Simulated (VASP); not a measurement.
# Sn (R-3m) in VASP: a series of runs

Runs on Sn. Level: PBE. Tasks: electric field gradients.

Everything below comes from runs of VASP 6.6.1. Logs are shortened: lines on timing, memory, paths and dates and some standing lists are left out, and cuts for length are marked.

## Step 1: The cell of the first run

The structure is trigonal, space group R-3m (No. 166). The conventional cell has a = 4.279 Å, b = 4.279 Å, c = 5.562 Å, α = 90.00°, β = 90.00°, γ = 120.00°. Sn (site symmetry -3m) has 6 Sn at 3.09 Å within 4.1 Å.

## Step 2: Electric field gradients, PBE (equal xy, yz and zx shear strains of +4 %)

INCAR

```
  PREC = Accurate
  ENCUT = 520
  EDIFF = 1E-8
  ISMEAR = -1
  SIGMA = 0.03
  LREAL = F
  LASPH = T
  NELM = 80
  ALGO = Normal
  ISIF = 2
  LWAVE = F
  LCHARG = F
  GGA = PE
  LEFG = T
  NBANDS = 13
```

KPOINTS

```
regular mesh
0
Gamma
  14 14 14
```

POSCAR

```
Sn
1.0
    3.0877013286      0.0617540266      0.0617540266
    0.0617540266      3.0877013286      0.0617540266
    0.0617540266      0.0617540266      3.0877013286
Sn
1
Direct
    0.0000000000      0.0000000000      0.0000000000
```

Potentials or basis: VASP PAW PBE potentials, release 64 (Sn_d).

Launch:

```
$ cat potpaw_PBE.64/Sn_d/POTCAR > POTCAR
$ mpirun -np 1 vasp_std > vasp.out
```

OUTCAR:

```text
PREC = Accurate
   ENCUT = 520
   EDIFF = 1E-8
   ISMEAR = -1
   LREAL = F
   LASPH = T
   NELM = 80
   ISIF = 2
   GGA = PE

 ion  position               nearest neighbor table
   1  0.000  0.000  0.000-

  LATTYP: Found a trigonal (rhomboedric) cell.
 ALAT       =     3.0889361622
 COS(alpha) =     0.0403677059

  Lattice vectors:

 A1 = (   3.0877013286,   0.0617540266,   0.0617540266)
 A2 = (   0.0617540266,   3.0877013286,   0.0617540266)
 A3 = (   0.0617540266,   0.0617540266,   3.0877013286)

Analysis of symmetry for initial positions (statically):
=====================================================================
 Subroutine PRICEL returns:
 Original cell was already a primitive cell.

 Routine SETGRP: Setting up the symmetry group for a
 trigonal (rhombohedral) supercell.

 Subroutine GETGRP returns: Found 12 space group operations
 (whereof 12 operations were pure point group operations)
 out of a pool of 12 trial point group operations.

The static configuration has the point symmetry D_3d.

Analysis of symmetry for dynamics (positions and initial velocities):
=====================================================================
 Subroutine PRICEL returns:
 Original cell was already a primitive cell.

 Routine SETGRP: Setting up the symmetry group for a
 trigonal (rhombohedral) supercell.

 Subroutine GETGRP returns: Found 12 space group operations
 (whereof 12 operations were pure point group operations)
 out of a pool of 12 trial point group operations.

The dynamic configuration has the point symmetry D_3d.

 Subroutine INISYM returns: Found 12 space group operations
 (whereof 12 operations are pure point group operations),
 and found     1 'primitive' translations

----------------------------------------------------------------------------------------

                                     Primitive cell

  volume of cell :      29.4030

  direct lattice vectors                    reciprocal lattice vectors
     3.087701329  0.061754027  0.061754027     0.324119733 -0.006355289 -0.006355289
     0.061754027  3.087701329  0.061754027    -0.006355289  0.324119733 -0.006355289
     0.061754027  0.061754027  3.087701329    -0.006355289 -0.006355289  0.324119733

  length of vectors
     3.088936162  3.088936162  3.088936162     0.324244322  0.324244322  0.324244322

  position of ions in fractional coordinates (direct lattice)
     0.000000000  0.000000000  0.000000000

  ion indices of the primitive-cell ions
   primitive index   ion index
                 1           1

----------------------------------------------------------------------------------------

 KPOINTS: regular mesh

Automatic generation of k-mesh.
 Grid dimensions read from file:
 generate k-points for:   14   14   14

 Generating k-lattice:

  Cartesian coordinates                     Fractional coordinates (reciprocal lattice)
     0.023151409 -0.000453949 -0.000453949     0.071428571  0.000000000  0.000000000
    -0.000453949  0.023151409 -0.000453949     0.000000000  0.071428571  0.000000000
    -0.000453949 -0.000453949  0.023151409     0.000000000  0.000000000  0.071428571

  Length of vectors
     0.023160309  0.023160309  0.023160309

  Shift w.r.t. Gamma in fractional coordinates (k-lattice)
     0.000000000  0.000000000  0.000000000

 Subroutine IBZKPT returns following result:
 ===========================================

 Found    288 irreducible k-points:

 Following reciprocal coordinates:
            Coordinates               Weight
  0.000000  0.000000  0.000000      1.000000
  0.071429 -0.000000  0.000000      6.000000
  0.142857  0.000000  0.000000      6.000000
  0.214286 -0.000000 -0.000000      6.000000
  0.285714 -0.000000 -0.000000      6.000000
  0.357143 -0.000000 -0.000000      6.000000
[... 16 lines left out ...]
  0.214286  0.142857 -0.000000     12.000000
  0.285714  0.142857 -0.000000     12.000000
 [... further k-points ...]
   k-points           NKPTS =    288   k-points in BZ     NKDIM =    288   number of bands    NBANDS=     13
   number of dos      NEDOS =    301   number of ions     NIONS =      1
   total plane-waves  NPLWV =  13824
   dimension x,y,z NGX =    24 NGY =   24 NGZ =   24
   dimension x,y,z NGXF=    48 NGYF=   48 NGZF=   48
   ions per type =               1
   NGX,Y,Z   is equivalent  to a cutoff of  12.92, 12.92, 12.92 a.u.
   NGXF,Y,Z  is equivalent  to a cutoff of  25.83, 25.83, 25.83 a.u.
 SYSTEM =  unknown system
   PREC   = accura    normal or accurate (medium, high low for compatibility)
   ISTART =      0    job   : 0-new  1-cont  2-samecut
   ICHARG =      2    charge: 1-file 2-atom 10-const
   ISPIN  =      1    spin polarized calculation?
   LNONCOLLINEAR =      F non collinear calculations
   LSORBIT =      F    spin-orbit coupling
   LASPH  =      T    aspherical Exc in radial PAW
   ENCUT  =  520.0 eV  38.22 Ry    6.18 a.u.   5.74  5.74  5.74*2*pi/ulx,y,z
   NELM   =     80;   NELMIN=  2; NELMDL= -5     # of ELM steps
   EDIFF  = 0.1E-07   stopping-criterion for ELM
   LREAL  =      F    real-space projection
   EDIFFG = 0.1E-06   stopping-criterion for IOM
   NSW    =      0    number of steps for IOM
   IBRION =     -1    ionic relax: 0-MD 1-quasi-New 2-CG
   NFREE  =      0    steps in history (QN), initial steepest desc. (CG)
   ISIF   =      2    stress and relaxation
   ISYM   =      2    0-nonsym 1-usesym 2-fastsym
   POTIM  = 0.5000    time-step for ionic-motion
   TEBEG  =    0.0;   TEEND  =   0.0 temperature during run
   PSTRESS=    0.0 pullay stress
   NELECT =      14.0000    total number of electrons
   NUPDOWN=      -1.0000    fix difference up-down
   EMIN   =  10.00;   EMAX   =-10.00  energy-range for DOS
   EFERMI =   0.00;   METHOD = LEGACY
   ISMEAR =    -1;   SIGMA  =   0.03  broadening in eV -4-tet -1-fermi 0-gaus
   EFERMI_NEDOS =   21; number of points for ismear=-14 and -15
   IALGO  =     38    algorithm
   IMIX   =      4    mixing-type and parameters
     AMIX     =   0.40;   BMIX     =  1.00
     AMIX_MAG =   1.60;   BMIX_MAG =  1.00
  volume/ion in A,a.u.               =      29.40       198.42
  Fermi-wavevector in a.u.,A,eV,Ry     =   1.278362  2.415753 22.234756  1.634208
  Thomas-Fermi vector in A             =   2.410909
   LORBIT       =      0    0 simple, 1 ext, 2 COOP (PROOUT), +10 PAW based schemes
   GGA     = PE    functional components
   LHFCALC =     F    Hartree Fock is set to
   AEXX    =    0.0000 exact exchange contribution
   IVDW    =     0    specifies the selected vdW correction
   LEPSILON=     F    determine dielectric tensor
   LRPA    =     F    only Hartree local field effects (RPA)
 non-spin polarized calculation
  energy-cutoff  :      520.00
  volume of cell :       29.40
 maximum number of plane-waves:       804
   NGX = 11   NGY = 11   NGZ = 11

 number of electron      13.9999997 magnetization

 Free energy of the ion-electron system (eV)
  ---------------------------------------------------
  ext. energy  EPLUGINS =         0.00000000
  ---------------------------------------------------
  free energy    TOTEN  =        -3.77467400 eV

  energy without entropy =       -3.77296469  energy(sigma->0) =       -3.77381935

 E-fermi :   6.8908     XC(G=0):  -9.8883

 val. band max:        6.8842777720   @ k =   0.5000   0.3571   0.0714
 cond. band min:       6.8952621945   @ k =  -0.3571   0.3571   0.2143
 fundamental gap:      0.0109844225
 Fermi energy:         6.8907632206

 k-point     1 :       0.0000    0.0000    0.0000
  band No.  band energies     occupation
      1     -14.6228      2.00000
      2     -14.6228      2.00000
      3     -14.2694      2.00000
      4     -14.2694      2.00000
      5     -14.2541      2.00000
      6      -3.6575      2.00000
      7      12.1534      0.00000
      8      12.1534      0.00000
      9      12.3877      0.00000
     10      15.5475      0.00000
     11      15.5475      0.00000
     12      16.8058      0.00000
     13      26.2303      0.00000

 k-point     2 :       0.0714   -0.0000    0.0000
  band No.  band energies     occupation
      1     -14.6220      2.00000
      2     -14.6087      2.00000
      3     -14.2740      2.00000
      4     -14.2709      2.00000
      5     -14.2568      2.00000
      6      -3.5772      2.00000
      7      11.1543      0.00000
      8      12.2365      0.00000
      9      12.4000      0.00000
     10      15.6105      0.00000
     11      16.1612      0.00000
[... 339 lines left out ...]
 k-point    24 :       0.2857    0.1429   -0.0000
  band No.  band energies     occupation
      1     -14.5758      2.00000
      2     -14.4254      2.00000
      3     -14.3450      2.00000
      4     -14.3175      2.00000
      5     -14.2761      2.00000
      6      -2.1164      2.00000
      7       6.1540      2.00000
      8      10.8143      0.00000
      9      13.7106      0.00000
     10      17.0357      0.00000
     11      17.6710      0.00000
     12      20.4316      0.00000
     13      22.4163      0.00000

 [... further k-points ...]
[... 5 lines left out ...]
  --------------------------------------------------------------------------------------
  -------------------------------------------------------------------------------------
  Total        0.0031781      0.0031781      0.0031781     -0.0270173     -0.0270173     -0.0270173
  in kB        0.1731762      0.1731762      0.1731762     -1.4721801     -1.4721801     -1.4721801
  external PRESSURE =       0.1731762 kB  Pullay stress =       0.0000000 kB

 VOLUME and BASIS-vectors are now :
 -----------------------------------------------------------------------------
  energy-cutoff  :      520.00
  volume of cell :       29.40
      direct lattice vectors                 reciprocal lattice vectors
     3.087701329  0.061754027  0.061754027     0.324119733 -0.006355289 -0.006355289
     0.061754027  3.087701329  0.061754027    -0.006355289  0.324119733 -0.006355289
     0.061754027  0.061754027  3.087701329    -0.006355289 -0.006355289  0.324119733

 POSITION                                       TOTAL-FORCE (eV/Angst)
 -----------------------------------------------------------------------------------
      0.00000      0.00000      0.00000        -0.000000      0.000000      0.000000
 -----------------------------------------------------------------------------------
    total drift:                                0.000000     -0.000000      0.000000

  FREE ENERGIE OF THE ION-ELECTRON SYSTEM (eV)
  ---------------------------------------------------
  free  energy   TOTEN  =        -3.7746740039 eV

  energy  without entropy=       -3.7729646897  energy(sigma->0) =       -3.77381935

 Electric field gradients (V/A^2)
---------------------------------------------------------------------
 ion       V_xx      V_yy      V_zz      V_xy      V_xz      V_yz
---------------------------------------------------------------------
   1       0.000     0.000    -0.000   -13.507   -13.507   -13.507
---------------------------------------------------------------------

 Electric field gradients after diagonalization (V/A^2)
 (convention: |V_zz| > |V_xx| > |V_yy|)
----------------------------------------------------------------------
 ion       V_xx      V_yy      V_zz     asymmetry (V_yy - V_xx)/ V_zz
----------------------------------------------------------------------
   1      13.507    13.507   -27.015       0.000
----------------------------------------------------------------------

           NMR quadrupolar parameters

 Cq : quadrupolar parameter    Cq=e*Q*V_zz/h
 eta: asymmetry parameters     (V_yy - V_xx)/ V_zz
 Q  : nuclear electric quadrupole moment in mb (millibarn)
----------------------------------------------------------------------
 ion       Cq(MHz)       eta       Q (mb)
----------------------------------------------------------------------
   1      -0.065       0.000       1.000
----------------------------------------------------------------------
```

It took 38 s on 1 thread of Intel Xeon Platinum 8488C (Sapphire Rapids), shared host; peak memory 0.22 GiB.

What came out:

```yaml
Free_energy: -3.7747 eV
Pressure: 0.0 GPa
Band_gap_on_the_k_mesh: zero (bands 7 and 8 overlap by 7.05 eV)
Largest_electric_field_gradient_by_atom: Sn -27.0 V/Å²
```

Electric field gradients, principal values (V/Å²):
```tsv
atom	least	middle	greatest (by size)
1 Sn	13.507	13.507	-27.015
```

Caveat: the cell differs from its parent crystal (equal xy, yz and zx shear strains of +4 %); without QUAD_EFG the Cq values of the log hold for a quadrupole moment of 1 mb, not for the nuclei; spin-orbit coupling is left out, which moves the levels of the heavy elements.

## Step 3: Electric field gradients, PBE

INCAR

```
SYSTEM = Sn
PREC = Accurate
ENCUT = 520
EDIFF = 1E-8
ISMEAR = -1
SIGMA = 0.03
LREAL = .False.
LASPH = .True.
NELM = 80
ALGO = Normal
ISIF = 2
LWAVE = .False.
LCHARG = .False.
GGA = PE
LEFG = .True.
NBANDS = 13
```

KPOINTS

```
regular mesh
0
Gamma
  14 14 14
  0 0 0
```

POSCAR is that of step 2.

Potentials or basis: VASP PAW PBE potentials, release 64 (Sn_d).

Launch:

```
$ cat potpaw_PBE.64/Sn_d/POTCAR > POTCAR
$ mpirun -np 1 vasp_std > vasp.out
```

OUTCAR:

```text
SYSTEM = Sn
   PREC = Accurate
   ENCUT = 520
   EDIFF = 1E-8
   ISMEAR = -1
   LREAL = .False.
   LASPH = .True.
   NELM = 80
   ISIF = 2
   GGA = PE

 ion  position               nearest neighbor table
   1  0.000  0.000  0.000-

  LATTYP: Found a trigonal (rhomboedric) cell.
 ALAT       =     3.0889361622
 COS(alpha) =     0.0403677059

  Lattice vectors:

 A1 = (   3.0877013286,   0.0617540266,   0.0617540266)
[... 590 lines left out ...]
    total drift:                                0.000000     -0.000000      0.000000

  FREE ENERGIE OF THE ION-ELECTRON SYSTEM (eV)
  ---------------------------------------------------
  free  energy   TOTEN  =        -3.7746740039 eV

  energy  without entropy=       -3.7729646897  energy(sigma->0) =       -3.77381935

 Electric field gradients (V/A^2)
---------------------------------------------------------------------
 ion       V_xx      V_yy      V_zz      V_xy      V_xz      V_yz
---------------------------------------------------------------------
   1       0.000     0.000    -0.000   -13.507   -13.507   -13.507
---------------------------------------------------------------------

 Electric field gradients after diagonalization (V/A^2)
 (convention: |V_zz| > |V_xx| > |V_yy|)
----------------------------------------------------------------------
 ion       V_xx      V_yy      V_zz     asymmetry (V_yy - V_xx)/ V_zz
----------------------------------------------------------------------
   1      13.507    13.507   -27.015       0.000
----------------------------------------------------------------------

           NMR quadrupolar parameters

 Cq : quadrupolar parameter    Cq=e*Q*V_zz/h
 eta: asymmetry parameters     (V_yy - V_xx)/ V_zz
 Q  : nuclear electric quadrupole moment in mb (millibarn)
----------------------------------------------------------------------
 ion       Cq(MHz)       eta       Q (mb)
----------------------------------------------------------------------
   1      -0.065       0.000       1.000
----------------------------------------------------------------------
```

stdout:

```text
POSCAR found type information on POSCAR Sn
 POSCAR found :  1 types and       1 ions
 scaLAPACK will be used
 LDA part: xc-table for (Slater+PW92), standard interpolation
 POSCAR, INCAR and KPOINTS ok, starting setup
 FFT: planning ... GRIDC
 FFT: planning ... GRID_SOFT
 FFT: planning ... GRID
 WAVECAR not read
 entering main loop
ion   1
```

It took 35 s on 1 thread of Intel Xeon Platinum 8488C (Sapphire Rapids), shared host; peak memory 0.21 GiB.

Results:

- Free energy: -3.7747 eV
- Pressure: 0.0 GPa
- Band gap on the k mesh: zero (bands 7 and 8 overlap by 7.05 eV)
- Largest electric field gradient by atom: Sn -27.0 V/Å²

Stress tensor (GPa, compression positive):
```
 0.02 -0.15 -0.15
-0.15  0.02 -0.15
-0.15 -0.15  0.02
```

Electric field gradients, principal values (V/Å²):
| atom | least | middle | greatest (by size) |
| --- | --- | --- | --- |
| 1 Sn | 13.507 | 13.507 | -27.015 |

Caveat: without QUAD_EFG the Cq values of the log hold for a quadrupole moment of 1 mb, not for the nuclei; spin-orbit coupling is left out, which moves the levels of the heavy elements.
